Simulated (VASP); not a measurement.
# SiC (F-43m) in VASP: a series of runs, part 2 of 2

VASP 6.6.1. Earlier steps stand in the parts before.

### 3 Single point, PBE+D3(BJ)

This run uses another cell than the first one, of 10.35 Å³/atom.

INCAR

```
PREC = Accurate
ENCUT = 600
EDIFF = 1E-6
ISMEAR = 0
SIGMA = 0.1
LREAL = False
LASPH = True
NELM = 120
ALGO = Normal
ISIF = 2
LWAVE = False
LCHARG = False
GGA = PE
IVDW = 12
NBANDS = 11
GGA_COMPAT = False
```

KPOINTS

```
Automatic mesh
0
Gamma
  8 8 8
```

POSCAR

```
SiC
1.0
    0.0000000000      2.1790000000      2.1790000000
    2.1790000000      0.0000000000      2.1790000000
    2.1790000000      2.1790000000      0.0000000000
Si C
1 1
Direct
    0.0000000000      0.0000000000      0.0000000000
    0.2500000000      0.2500000000      0.2500000000
```

Potentials or basis: VASP PAW PBE potentials, release 64 (Si, C).

The run is started by

```console
> cat potpaw_PBE.64/Si/POTCAR potpaw_PBE.64/C/POTCAR > POTCAR
> mpirun -np 1 vasp_std > vasp.out
```

OUTCAR:

```text
PREC = Accurate
   ENCUT = 600
   EDIFF = 1E-6
   ISMEAR = 0
   LREAL = False
   LASPH = True
   NELM = 120
   ISIF = 2
   GGA = PE
   IVDW = 12
 IVDW          = 12

 ion  position               nearest neighbor table
   1  0.000  0.000  0.000-   2 1.89   2 1.89   2 1.89   2 1.89
   2  0.250  0.250  0.250-   1 1.89   1 1.89   1 1.89   1 1.89

  LATTYP: Found a face centered cubic cell.
 ALAT       =     4.3580000000

  Lattice vectors:

 A1 = (   0.0000000000,   2.1790000000,   2.1790000000)
 A2 = (   2.1790000000,   0.0000000000,   2.1790000000)
 A3 = (   2.1790000000,   2.1790000000,   0.0000000000)

Analysis of symmetry for initial positions (statically):
=====================================================================
 Subroutine PRICEL returns:
 Original cell was already a primitive cell.

 Routine SETGRP: Setting up the symmetry group for a
 face centered cubic supercell.

 Subroutine GETGRP returns: Found 24 space group operations
 (whereof 24 operations were pure point group operations)
 out of a pool of 48 trial point group operations.

The static configuration has the point symmetry T_d .

Analysis of symmetry for dynamics (positions and initial velocities):
=====================================================================
 Subroutine PRICEL returns:
 Original cell was already a primitive cell.

 Routine SETGRP: Setting up the symmetry group for a
 face centered cubic supercell.

 Subroutine GETGRP returns: Found 24 space group operations
 (whereof 24 operations were pure point group operations)
 out of a pool of 48 trial point group operations.

The dynamic configuration has the point symmetry T_d .

 Subroutine INISYM returns: Found 24 space group operations
 (whereof 24 operations are pure point group operations),
 and found     1 'primitive' translations

----------------------------------------------------------------------------------------

                                     Primitive cell

  volume of cell :      20.6920
[... 117 lines left out ...]
   IVDW    =    12    specifies the selected vdW correction
   LEPSILON=     F    determine dielectric tensor
   LRPA    =     F    only Hartree local field effects (RPA)
 non-spin polarized calculation
 Gauss-broadening in eV      SIGMA  =   0.10
  energy-cutoff  :      600.00
  volume of cell :       20.69
 maximum number of plane-waves:       701
 NGX is ok and might be reduce to    28

 number of electron       8.0000000 magnetization

 Free energy of the ion-electron system (eV)
  ---------------------------------------------------
  ext. energy  EPLUGINS =         0.00000000
  ---------------------------------------------------
  free energy    TOTEN  =       -15.05806667 eV

  energy without entropy =      -15.05806667  energy(sigma->0) =      -15.05806667

 E-fermi :   8.6411     XC(G=0): -11.3559

 val. band max:        8.1072456161   @ k =   0.0000   0.0000   0.0000
 cond. band min:       9.4637677077   @ k =   0.5000   0.5000   0.0000
 fundamental gap:      1.3565220916
 Fermi energy:         8.6410868490

 k-point     1 :       0.0000    0.0000    0.0000
  band No.  band energies     occupation
      1      -7.2963      2.00000
      2       8.1072      2.00000
      3       8.1072      2.00000
      4       8.1072      2.00000
      5      14.3405      0.00000
      6      15.4145      0.00000
      7      15.4145      0.00000
      8      15.4145      0.00000
      9      22.6138      0.00000
     10      22.6138      0.00000
     11      24.5875      0.00000
[... 309 lines left out ...]
 k-point    24 :      -0.3750    0.2500    0.1250
  band No.  band energies     occupation
      1      -3.0815      2.00000
      2       0.2809      2.00000
      3       4.3998      2.00000
      4       5.8497      2.00000
      5      13.3553      0.00000
      6      15.3831      0.00000
      7      18.2561      0.00000
      8      19.1076      0.00000
      9      21.5306      0.00000
     10      24.3299      0.00000
     11      27.4340      0.00000

 [... further k-points ...]

------------------------ aborting loop because EDIFF is reached ----------------------------------------

 Edisp (eV)   -0.60223

 E8    (eV) :    -0.2263

  FORCE on cell =-STRESS in cart. coord.  units (eV):
  Direction    XX          YY          ZZ          XY          YZ          ZX
  --------------------------------------------------------------------------------------
  -------------------------------------------------------------------------------------
  Total      -0.20468    -0.20468    -0.20468     0.00000     0.00000    -0.00000
  in kB     -15.84841   -15.84841   -15.84841     0.00000     0.00000    -0.00000
  external pressure =      -15.85 kB  Pullay stress =        0.00 kB

 VOLUME and BASIS-vectors are now :
 -----------------------------------------------------------------------------
  energy-cutoff  :      600.00
  volume of cell :       20.69
      direct lattice vectors                 reciprocal lattice vectors
     0.000000000  2.179000000  2.179000000    -0.229463056  0.229463056  0.229463056
     2.179000000  0.000000000  2.179000000     0.229463056 -0.229463056  0.229463056
     2.179000000  2.179000000  0.000000000     0.229463056  0.229463056 -0.229463056

 POSITION                                       TOTAL-FORCE (eV/Angst)
 -----------------------------------------------------------------------------------
      0.00000      0.00000      0.00000         0.000000      0.000000      0.000000
      1.08950      1.08950      1.08950        -0.000000     -0.000000     -0.000000
 -----------------------------------------------------------------------------------
    total drift:                               -0.000000     -0.000000     -0.000000

  FREE ENERGIE OF THE ION-ELECTRON SYSTEM (eV)
  ---------------------------------------------------
  free  energy   TOTEN  =       -15.6602929621 eV

  energy  without entropy=      -15.6602929621  energy(sigma->0) =      -15.66029296
```

OSZICAR:

```text
N       E                     dE             d eps       ncg     rms          rms(c)
DAV:   1     0.602318145790E+01    0.60232E+01   -0.42493E+03   646   0.696E+02
DAV:   2    -0.162131502955E+02   -0.22236E+02   -0.21378E+02   814   0.119E+02
DAV:   3    -0.169102739850E+02   -0.69712E+00   -0.69590E+00   797   0.175E+01
DAV:   4    -0.169131452642E+02   -0.28713E-02   -0.28709E-02   731   0.141E+00
DAV:   5    -0.169131586809E+02   -0.13417E-04   -0.13417E-04   787   0.899E-02    0.880E+00
DAV:   6    -0.151156611736E+02    0.17975E+01   -0.64875E+00   713   0.114E+01    0.389E+00
DAV:   7    -0.150656089083E+02    0.50052E-01   -0.38184E-01   761   0.354E+00    0.177E+00
DAV:   8    -0.150578386778E+02    0.77702E-02   -0.20127E-02   725   0.951E-01    0.171E-01
DAV:   9    -0.150579541423E+02   -0.11546E-03   -0.15985E-03   793   0.229E-01    0.112E-01
DAV:  10    -0.150580640405E+02   -0.10990E-03   -0.23654E-04   716   0.935E-02    0.262E-02
DAV:  11    -0.150580662724E+02   -0.22319E-05   -0.42498E-05   767   0.339E-02    0.699E-03
DAV:  12    -0.150580666677E+02   -0.39531E-06   -0.19974E-06   627   0.851E-03
   1 F= -.15660293E+02 E0= -.15660293E+02  d E =-.138824E-15
```

stdout:

```text
POSCAR found type information on POSCAR SiC
 POSCAR found :  2 types and       2 ions
 scaLAPACK will be used
 LDA part: xc-table for (Slater+PW92), standard interpolation
 POSCAR, INCAR and KPOINTS ok, starting setup
 FFT: planning ... GRIDC
 FFT: planning ... GRID_SOFT
 FFT: planning ... GRID
 WAVECAR not read
 entering main loop
```

Run time: 13 s. Hardware: 1 thread of Intel Xeon 8481C, shared host; peak memory 0.16 GiB.

What came out:

| Property | Result |
| --- | --- |
| Free energy | -15.6603 eV |
| Pressure | -1.6 GPa |
| Band gap on the k mesh | 1.36 eV (least direct gap 4.54 eV) |
| Dispersion energy per atom | -0.301 eV |

A k mesh can miss the band edges. PBE gaps usually lie below the measured ones, often by a third to a half.
